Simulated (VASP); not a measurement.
# Na3Cu in VASP: single point with PBEsol

Aim: the single point of Na3Cu with PBEsol.

All numbers are computed with VASP 6.6.1; they aren't measurements. Logs are shortened: lines on timing, memory, paths and dates and some standing lists are left out, and cuts for length are marked.

### 1 The cell of the first run

The cell holds a slab with vacuum, 4 atoms: a = 3.609 Å, b = 3.609 Å, c = 24.894 Å, α = 90.00°, β = 90.00°, γ = 109.47°.

### 2 Single point, PBEsol

Contents of INCAR:

```
SYSTEM = Na3Cu
ALGO = Normal ; DIPOL = 0.5 0.5 0.513
EDIFF = 1E-6 ; ENCUT = 520
GGA = PS ; GGA_COMPAT = .FALSE.
IDIPOL = 3 ; ISIF = 2
ISMEAR = 0 ; LASPH = .TRUE.
LCHARG = .TRUE. ; LDIPOL = .TRUE.
LELF = .TRUE. ; LREAL = .FALSE.
LVACPOTAV = .TRUE. ; LVHAR = .TRUE.
LWAVE = .FALSE. ; NBANDS = 24
NELM = 120 ; NELMDL = -8
PREC = Accurate ; SIGMA = 0.1
```

Contents of KPOINTS:

```
k-points
0
G
  9 9 1
  0 0 0
```

Contents of POSCAR:

```
Na3Cu
1.0
    3.6090446020      0.0000000000      0.0000000000
   -1.2030148673      3.4026398823      0.0000000000
    0.0000000000      0.0000000000     24.8935451559
Na Cu
3 1
Direct
    0.5000000000      0.5000000000      0.3414539772
    0.0000000000      0.0000000000      0.4559769013
    0.5000000000      0.5000000000      0.5746877030
    0.5000000000      0.5000000000      0.6815343836
```

Potentials or basis: VASP PAW PBE potentials, release 64 (Na_pv, Cu).

Command:

```bash
$ cat potpaw_PBE.64/Na_pv/POTCAR potpaw_PBE.64/Cu/POTCAR > POTCAR
$ mpirun -np 1 vasp_std > vasp.out
```

OUTCAR:

```text
SYSTEM = Na3Cu
   EDIFF = 1E-6
   ENCUT = 520
   GGA = PS
   ISIF = 2
   ISMEAR = 0
   LASPH = .TRUE.
   LREAL = .FALSE.
   NELM = 120
   NELMDL = -8
   PREC = Accurate

 ion  position               nearest neighbor table
   1  0.500  0.500  0.341-
   2  0.000  0.000  0.456-
   3  0.500  0.500  0.575-   4 2.66
   4  0.500  0.500  0.682-   3 2.66

  LATTYP: Found a base centered orthorhombic cell.
 ALAT       =     4.1673657450
 B/A-ratio  =     1.4142135624
 C/A-ratio  =     5.9734486193

  Lattice vectors:

 A1 = (   3.6090446020,   0.0000000000,   0.0000000000)
 A2 = (  -1.2030148673,   3.4026398823,   0.0000000000)
 A3 = (   0.0000000000,   0.0000000000,  24.8935451559)

Analysis of symmetry for initial positions (statically):
=====================================================================
 Subroutine PRICEL returns:
 Original cell was already a primitive cell.

 Routine SETGRP: Setting up the symmetry group for a
 base centered orthorhombic supercell.

 Subroutine GETGRP returns: Found  4 space group operations
 (whereof  4 operations were pure point group operations)
 out of a pool of  8 trial point group operations.

The static configuration has the point symmetry C_2v.

Analysis of symmetry for dynamics (positions and initial velocities):
=====================================================================
 Subroutine PRICEL returns:
 Original cell was already a primitive cell.

 Routine SETGRP: Setting up the symmetry group for a
 base centered orthorhombic supercell.

 Subroutine GETGRP returns: Found  4 space group operations
 (whereof  4 operations were pure point group operations)
 out of a pool of  8 trial point group operations.

The dynamic configuration has the point symmetry C_2v.

 Subroutine INISYM returns: Found  4 space group operations
 (whereof  4 operations are pure point group operations),
 and found     1 'primitive' translations

----------------------------------------------------------------------------------------

                                     Primitive cell

  volume of cell :     305.6997

  direct lattice vectors                    reciprocal lattice vectors
     3.609044602  0.000000000  0.000000000     0.277081641  0.097963154  0.000000000
    -1.203014867  3.402639882  0.000000000     0.000000000  0.293889461  0.000000000
[... 83 lines left out ...]
   LNONCOLLINEAR =      F non collinear calculations
   LSORBIT =      F    spin-orbit coupling
   LASPH  =      T    aspherical Exc in radial PAW
   ENCUT  =  520.0 eV  38.22 Ry    6.18 a.u.   6.71  6.71 46.29*2*pi/ulx,y,z
   NELM   =    120;   NELMIN=  2; NELMDL= -8     # of ELM steps
   EDIFF  = 0.1E-05   stopping-criterion for ELM
   LREAL  =      F    real-space projection
   EDIFFG = 0.1E-04   stopping-criterion for IOM
   NSW    =      0    number of steps for IOM
   IBRION =     -1    ionic relax: 0-MD 1-quasi-New 2-CG
   NFREE  =      0    steps in history (QN), initial steepest desc. (CG)
   ISIF   =      2    stress and relaxation
   ISYM   =      2    0-nonsym 1-usesym 2-fastsym
   POTIM  = 0.5000    time-step for ionic-motion
   TEBEG  =    0.0;   TEEND  =   0.0 temperature during run
   PSTRESS=    0.0 pullay stress
   NELECT =      32.0000    total number of electrons
   NUPDOWN=      -1.0000    fix difference up-down
   EMIN   =  10.00;   EMAX   =-10.00  energy-range for DOS
   EFERMI =   0.00;   METHOD = LEGACY
   ISMEAR =     0;   SIGMA  =   0.10  broadening in eV -4-tet -1-fermi 0-gaus
   EFERMI_NEDOS =   21; number of points for ismear=-14 and -15
   IALGO  =     38    algorithm
   IMIX   =      4    mixing-type and parameters
     AMIX     =   0.40;   BMIX     =  1.00
     AMIX_MAG =   1.60;   BMIX_MAG =  1.00
  volume/ion in A,a.u.               =      76.42       515.74
  Fermi-wavevector in a.u.,A,eV,Ry     =   0.771542  1.458004  8.099246  0.595278
  Thomas-Fermi vector in A             =   1.872983
   LORBIT       =      0    0 simple, 1 ext, 2 COOP (PROOUT), +10 PAW based schemes
   GGA     = PS    functional components
   LHFCALC =     F    Hartree Fock is set to
   AEXX    =    0.0000 exact exchange contribution
   IVDW    =     0    specifies the selected vdW correction
   LEPSILON=     F    determine dielectric tensor
   LRPA    =     F    only Hartree local field effects (RPA)
 non-spin polarized calculation
 Gauss-broadening in eV      SIGMA  =   0.10
  energy-cutoff  :      520.00
  volume of cell :      305.70
 maximum number of plane-waves:      8256
   NGX = 13   NGY = 13   NGZ = 93

 number of electron      32.0000022 magnetization

 dipolmoment           0.000000      0.000000      0.112331 electrons x Angstroem

 Free energy of the ion-electron system (eV)
  ---------------------------------------------------
  ext. energy  EPLUGINS =         0.00000000
  ---------------------------------------------------
  free energy    TOTEN  =        -5.71423778 eV

  energy without entropy =       -5.70210706  energy(sigma->0) =       -5.70817242

 E-fermi :  -1.7996     XC(G=0):  -3.6454

 val. band max:       -1.8169183949   @ k =   0.4444   0.1111   0.0000
 cond. band min:      -1.7742975862   @ k =   0.2222   0.2222   0.0000
 fundamental gap:      0.0426208087
 Fermi energy:        -1.7995778821

 k-point     1 :       0.0000    0.0000    0.0000
  band No.  band energies     occupation
      1     -26.8088      2.00000
      2     -26.7721      2.00000
      3     -26.7693      2.00000
      4     -26.5669      2.00000
      5     -26.5558      2.00000
      6     -26.5486      2.00000
[... 637 lines left out ...]
     23       2.6578      0.00000
     24       2.8043      0.00000

 [... further k-points ...]
[... 5 lines left out ...]
  --------------------------------------------------------------------------------------
  -------------------------------------------------------------------------------------
  Total       -1.8826750     -1.7420227      0.0198730      0.1989124      0.0000000      0.0000000
  in kB       -9.8671322     -9.1299710      0.1041549      1.0425033      0.0000000      0.0000000
  external PRESSURE =      -6.2976494 kB  Pullay stress =       0.0000000 kB

 VOLUME and BASIS-vectors are now :
 -----------------------------------------------------------------------------
  energy-cutoff  :      520.00
  volume of cell :      305.70
      direct lattice vectors                 reciprocal lattice vectors
     3.609044602  0.000000000  0.000000000     0.277081641  0.097963154  0.000000000
    -1.203014867  3.402639882  0.000000000     0.000000000  0.293889461  0.000000000
     0.000000000  0.000000000 24.893545156     0.000000000  0.000000000  0.040171056

 POSITION                                       TOTAL-FORCE (eV/Angst)
 -----------------------------------------------------------------------------------
      1.20301      1.70132      8.50000         0.000000      0.000000     -0.004971
      0.00000      0.00000     11.35088        -0.000000      0.000000      0.005417
      1.20301      1.70132     14.30601        -0.000000      0.000000     -0.007553
      1.20301      1.70132     16.96581        -0.000000      0.000000      0.007107
 -----------------------------------------------------------------------------------
    total drift:                               -0.000000     -0.000000      0.001352

  FREE ENERGIE OF THE ION-ELECTRON SYSTEM (eV)
  ---------------------------------------------------
  free  energy   TOTEN  =        -5.7142377794 eV

  energy  without entropy=       -5.7021070609  energy(sigma->0) =       -5.70817242

 vacuum level on the upper side and lower side of the slab         2.609         0.954
```

OSZICAR:

```text
N       E                     dE             d eps       ncg     rms          rms(c)
DAV:   1     0.222181607551E+03    0.22218E+03   -0.14377E+04  1416   0.110E+03
DAV:   2     0.560385995649E+01   -0.21658E+03   -0.20693E+03  1216   0.302E+02
DAV:   3    -0.578363868881E+01   -0.11387E+02   -0.11226E+02  1568   0.956E+01
DAV:   4    -0.607219700694E+01   -0.28856E+00   -0.28845E+00  1312   0.172E+01
[... 17 lines left out ...]
DAV:  22    -0.571421686144E+01   -0.14415E-04   -0.67255E-07  1040   0.281E-03    0.652E-04
DAV:  23    -0.571423248458E+01   -0.15623E-04   -0.12090E-06  1016   0.241E-03    0.320E-04
DAV:  24    -0.571423537958E+01   -0.28950E-05   -0.11467E-07   968   0.158E-03    0.334E-04
DAV:  25    -0.571423715595E+01   -0.17764E-05   -0.12956E-07   856   0.109E-03    0.173E-04
DAV:  26    -0.571423777939E+01   -0.62344E-06   -0.49198E-08   856   0.104E-03
   1 F= -.57142378E+01 E0= -.57081724E+01  d E =-.121307E-01
```

It took 8.9 min on 1 thread of Intel Xeon 8259CL, shared host; peak memory 0.48 GiB.

What came out:

* Free energy: -5.7142 eV
* Largest force: 0.008 eV/Å
* Band gap on the k mesh: zero (bands 16 and 17 overlap by 2.27 eV)

Forces in eV/Å, atoms in the order of the input:
```
Na   0.000  0.000 -0.005
Na   0.000  0.000  0.005
Na   0.000  0.000 -0.008
Cu   0.000  0.000  0.007
```

Caveat: the PAW data sets were made with another functional, which shifts forces and pressure a little.
